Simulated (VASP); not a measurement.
# Si2H10O in VASP: a series of runs

Si2H10O is run at these levels: PBEsol; tasks: single point.

Everything below comes from runs of VASP 6.6.1. Logs are shortened: lines on timing, memory, paths and dates and some standing lists are left out, and cuts for length are marked.

## 1. The cell of the first run

The cell holds an amorphous packing of atoms, 39 atoms: a = 8.627 Å, b = 8.627 Å, c = 8.627 Å, α = 90.00°, β = 90.00°, γ = 90.00°.

## 2. Single point, PBEsol

The input, INCAR:

```
SYSTEM = Si2H10O
  ALGO = Normal
  EDIFF = 1E-6
  ENCUT = 520
  GGA = PS
  ISIF = 2
  ISMEAR = -1
  LASPH = .True.
  LCHARG = .False.
  LREAL = Auto
  LWAVE = .False.
  NBANDS = 61
  NELM = 60
  PREC = Accurate
  SIGMA = 0.05
```

The input, KPOINTS:

```
k-points
0
Gamma
  1 1 1
  0 0 0
```

The input, POSCAR:

```
Si2H10O
1.0
    8.6267060000      0.0000000000      0.0000000000
    0.0000000000      8.6267060000      0.0000000000
    0.0000000000      0.0000000000      8.6267060000
O H Si
3 30 6
Direct
    0.8004682247      0.5576060895      0.0926098291
    0.7283750723      0.2748518870      0.2317110743
    0.8695372008      0.7017885963      0.4583189488
    0.9133880371      0.5541075169      0.0812674154
    0.7732127191      0.4499290240      0.1207408199
    0.7692670091      0.2993733849      0.3345933506
    0.7660575311      0.1698355519      0.2106088491
    0.8257742919      0.6720715723      0.3578458862
    0.8014119775      0.6518098246      0.5342402150
    0.6731788691      0.5089695075      0.6515532366
    0.5304883690      0.4368126984      0.8842147311
    0.5251083446      0.7061795323      0.7891400339
    0.3921909033      0.5007349538      0.6448372065
    0.6060232247      0.2025665125      0.6024301558
    0.3634935696      0.0586937165      0.6180190378
    0.4069795638      0.2415710450      0.4060701788
    0.5530798983     -0.0024075776      0.4157252234
    0.2789490140      1.0347457127      0.1671182531
    0.5415580563      0.9473897234      0.1088034155
    0.3322554694      0.9012149079     -0.0765009709
    0.4295920796      1.1637510289     -0.0354929433
    0.1353856348      0.2684169646      0.7714434251
   -0.1406973567      0.2869511707      0.8313168549
   -0.0439088281      0.3764194667      0.5811593691
   -0.0498337978      0.0991383530      0.6383645893
    1.0089113973      1.0392010163      0.9418467972
    0.8785087458      0.8795009452      1.1314608538
    0.7840401667      0.8861789485      0.8622190940
    1.0312516050      0.7590815697      0.9233201161
    0.3736875289      0.6343026683      0.1534862729
    0.2704277080      0.3826791055      0.2375523580
    0.0999202783      0.6064419873      0.2191572949
    0.2007057466      0.4864846551     -0.0164654420
    0.5289949753      0.5389824000      0.7445484481
    0.4815368806      0.1244823323      0.5094283377
    0.3958308680      1.0117442398      0.0408974179
   -0.0247939594      0.2567554077      0.7059889628
    0.9238874854      0.8890825342      0.9640223716
    0.2376069958      0.5273799263      0.1482938320
```

Potentials or basis: VASP PAW PBE potentials, release 64 (O, H, Si).

The run is started by

```console
> cat potpaw_PBE.64/O/POTCAR potpaw_PBE.64/H/POTCAR potpaw_PBE.64/Si/POTCAR > POTCAR
> mpirun -np 1 vasp_gam > vasp.out
```

OUTCAR:

```text
SYSTEM = Si2H10O
   EDIFF = 1E-6
   ENCUT = 520
   GGA = PS
   ISIF = 2
   ISMEAR = -1
   LASPH = .True.
   LREAL = Auto
   NELM = 60
   PREC = Accurate

 ion  position               nearest neighbor table
   1  0.800  0.558  0.093-   4 0.98   5 0.99
   2  0.728  0.275  0.232-   6 0.98   7 0.98
   3  0.870  0.702  0.458-   8 0.98   9 0.98
   4  0.913  0.554  0.081-   1 0.98
   5  0.773  0.450  0.121-   1 0.99
   6  0.769  0.299  0.335-   2 0.98
   7  0.766  0.170  0.211-   2 0.98
   8  0.826  0.672  0.358-   3 0.98
   9  0.801  0.652  0.534-   3 0.98
[... 22 lines left out ...]
  32  0.100  0.606  0.219-  39 1.50
  33  0.201  0.486  0.984-  39 1.50
  34  0.529  0.539  0.745-  11 1.49  12 1.49  13 1.50  10 1.50
  35  0.482  0.124  0.509-  16 1.49  17 1.49  15 1.50  14 1.50
  36  0.396  0.012  0.041-  19 1.49  20 1.50  21 1.50  18 1.50
  37  0.975  0.257  0.706-  25 1.50  23 1.50  22 1.50  24 1.50
  38  0.924  0.889  0.964-  28 1.49  29 1.50  27 1.50  26 1.50
  39  0.238  0.527  0.148-  30 1.49  31 1.49  33 1.50  32 1.50

  LATTYP: Found a simple cubic cell.
 ALAT       =     8.6267060000

  Lattice vectors:

 A1 = (   8.6267060000,   0.0000000000,   0.0000000000)
 A2 = (   0.0000000000,   8.6267060000,   0.0000000000)
 A3 = (   0.0000000000,   0.0000000000,   8.6267060000)

Analysis of symmetry for initial positions (statically):
=====================================================================
 Subroutine PRICEL returns:
 Original cell was already a primitive cell.

 Routine SETGRP: Setting up the symmetry group for a
 simple cubic supercell.

 Subroutine GETGRP returns: Found  1 space group operations
 (whereof  1 operations were pure point group operations)
 out of a pool of 48 trial point group operations.

The static configuration has the point symmetry C_1 .

Analysis of symmetry for dynamics (positions and initial velocities):
=====================================================================
 Subroutine PRICEL returns:
 Original cell was already a primitive cell.

 Routine SETGRP: Setting up the symmetry group for a
 simple cubic supercell.

 Subroutine GETGRP returns: Found  1 space group operations
 (whereof  1 operations were pure point group operations)
 out of a pool of 48 trial point group operations.

The dynamic configuration has the point symmetry C_1 .

[... 144 lines left out ...]
   LSORBIT =      F    spin-orbit coupling
   LASPH  =      T    aspherical Exc in radial PAW
   ENCUT  =  520.0 eV  38.22 Ry    6.18 a.u.  16.04 16.04 16.04*2*pi/ulx,y,z
   NELM   =     60;   NELMIN=  2; NELMDL= -5     # of ELM steps
   EDIFF  = 0.1E-05   stopping-criterion for ELM
   LREAL  =      T    real-space projection
   EDIFFG = 0.1E-04   stopping-criterion for IOM
   NSW    =      0    number of steps for IOM
[... 5 lines left out ...]
   TEBEG  =    0.0;   TEEND  =   0.0 temperature during run
   PSTRESS=    0.0 pullay stress
   NELECT =      72.0000    total number of electrons
   NUPDOWN=      -1.0000    fix difference up-down
   EMIN   =  10.00;   EMAX   =-10.00  energy-range for DOS
   EFERMI =   0.00;   METHOD = LEGACY
   ISMEAR =    -1;   SIGMA  =   0.05  broadening in eV -4-tet -1-fermi 0-gaus
   EFERMI_NEDOS =   21; number of points for ismear=-14 and -15
   IALGO  =     38    algorithm
   IMIX   =      4    mixing-type and parameters
     AMIX     =   0.40;   BMIX     =  1.00
     AMIX_MAG =   1.60;   BMIX_MAG =  1.00
  volume/ion in A,a.u.               =      16.46       111.09
  Fermi-wavevector in a.u.,A,eV,Ry     =   0.789479  1.491899  8.480203  0.623277
  Thomas-Fermi vector in A             =   1.894629
   LORBIT       =      0    0 simple, 1 ext, 2 COOP (PROOUT), +10 PAW based schemes
   GGA     = PS    functional components
   LHFCALC =     F    Hartree Fock is set to
   AEXX    =    0.0000 exact exchange contribution
   IVDW    =     0    specifies the selected vdW correction
   LEPSILON=     F    determine dielectric tensor
   LRPA    =     F    only Hartree local field effects (RPA)
 non-spin polarized calculation
  energy-cutoff  :      520.00
  volume of cell :      642.00
 maximum number of plane-waves:      8635
   NGX = 33   NGY = 33   NGZ = 33

 number of electron      72.0000001 magnetization

 Free energy of the ion-electron system (eV)
  ---------------------------------------------------
  ext. energy  EPLUGINS =         0.00000000
  ---------------------------------------------------
  free energy    TOTEN  =      -155.41681253 eV

  energy without entropy =     -155.41681253  energy(sigma->0) =     -155.41681253

 E-fermi :  -2.6701     XC(G=0):  -5.6999

 val. band max:       -3.8620256822   @ k =   0.0000   0.0000   0.0000
 cond. band min:       1.1616479040   @ k =   0.0000   0.0000   0.0000
 fundamental gap:      5.0236735862
 Fermi energy:        -2.6701392748

 k-point     1 :       0.0000    0.0000    0.0000
  band No.  band energies     occupation
      1     -23.0615      2.00000
      2     -21.8504      2.00000
      3     -21.7436      2.00000
      4     -10.9448      2.00000
      5     -10.8652      2.00000
      6     -10.5968      2.00000
[... 40 lines left out ...]
     47       2.8996      0.00000
     48       3.0088      0.00000
 [bands above 48 left out]

------------------------ aborting loop because EDIFF is reached ----------------------------------------

  FORCE on cell =-STRESS in cart. coord.  units (eV):
  Direction    XX          YY          ZZ          XY          YZ          ZX
  --------------------------------------------------------------------------------------
  -------------------------------------------------------------------------------------
  Total       -0.4437961     -0.6983936     -1.0502593     -0.1158106     -0.3242609     -0.0683242
  in kB       -1.1075390     -1.7429135     -2.6210309     -0.2890174     -0.8092267     -0.1705100
  external PRESSURE =      -1.8238278 kB  Pullay stress =       0.0000000 kB

 VOLUME and BASIS-vectors are now :
 -----------------------------------------------------------------------------
  energy-cutoff  :      520.00
  volume of cell :      642.00
      direct lattice vectors                 reciprocal lattice vectors
     8.626706000  0.000000000  0.000000000     0.115919101  0.000000000  0.000000000
     0.000000000  8.626706000  0.000000000     0.000000000  0.115919101  0.000000000
     0.000000000  0.000000000  8.626706000     0.000000000  0.000000000  0.115919101

 POSITION                                       TOTAL-FORCE (eV/Angst)
 -----------------------------------------------------------------------------------
      6.90540      4.81030      0.79892         0.231213      0.052727      0.039342
      6.28348      2.37107      1.99890         0.147872     -0.149113      0.110866
      7.50124      6.05412      3.95378        -0.182911     -0.121684      0.012354
      7.87953      4.78012      0.70107        -0.136911      0.080546      0.012617
      6.67028      3.88141      1.04160        -0.111800     -0.093526      0.091032
      6.63624      2.58261      2.88644        -0.028804     -0.004937     -0.050927
[... 31 lines left out ...]
      7.97011      7.66985      8.31634         0.007003      0.011157      0.051182
      2.04977      4.54955      1.27929        -0.007731      0.020246      0.053554
 -----------------------------------------------------------------------------------
    total drift:                               -0.000752     -0.004255      0.003275

  FREE ENERGIE OF THE ION-ELECTRON SYSTEM (eV)
  ---------------------------------------------------
  free  energy   TOTEN  =      -155.4168125346 eV

  energy  without entropy=     -155.4168125345  energy(sigma->0) =     -155.41681253
```

Wall time 65 s (1 thread of AMD EPYC 9R45 (Zen 5), shared host); peak memory 0.5 GiB.

Results:

```yaml
Free_energy: -155.4168 eV
Pressure: -0.2 GPa
Largest_force: 0.240 eV/Å
Band_gap_on_the_k_mesh: 5.02 eV
```

Forces on the atoms (eV/Å):
```
O    0.231  0.053  0.039
O    0.148 -0.149  0.111
O   -0.183 -0.122  0.012
H   -0.137  0.081  0.013
H   -0.112 -0.094  0.091
H   -0.029 -0.005 -0.051
H   -0.075  0.134 -0.037
H    0.042 -0.014 -0.101
H    0.091  0.080 -0.080
H    0.007  0.019  0.008
H    0.002  0.005 -0.003
H   -0.016 -0.008  0.017
H    0.003  0.020  0.000
H    0.017  0.006  0.001
H    0.007 -0.011 -0.009
H   -0.002 -0.010 -0.006
H    0.008  0.000  0.011
H    0.003 -0.015 -0.006
H    0.003 -0.005  0.006
H    0.012  0.007  0.010
H   -0.008 -0.004  0.020
H   -0.007 -0.011 -0.008
H   -0.006 -0.002 -0.012
H   -0.005  0.000 -0.017
H   -0.002  0.000 -0.018
H   -0.010 -0.011 -0.031
H   -0.009  0.009 -0.030
H    0.004 -0.007 -0.003
H   -0.021  0.005  0.014
H    0.000  0.000 -0.011
H    0.017 -0.008 -0.006
H    0.017 -0.009 -0.020
H   -0.002  0.008 -0.005
Si   0.028 -0.012 -0.013
Si  -0.004  0.011  0.004
Si  -0.019  0.017  0.000
Si   0.007  0.010  0.005
Si   0.007  0.011  0.051
Si  -0.008  0.020  0.054
```

Stress tensor (GPa, compression positive):
```
-0.11 -0.03 -0.02
-0.03 -0.17 -0.08
-0.02 -0.08 -0.26
```

Caveat: the k points lie up to 0.73 Å⁻¹ apart; the PAW data sets were made with another functional, which shifts forces and pressure a little.

[end of part 1 of 2]
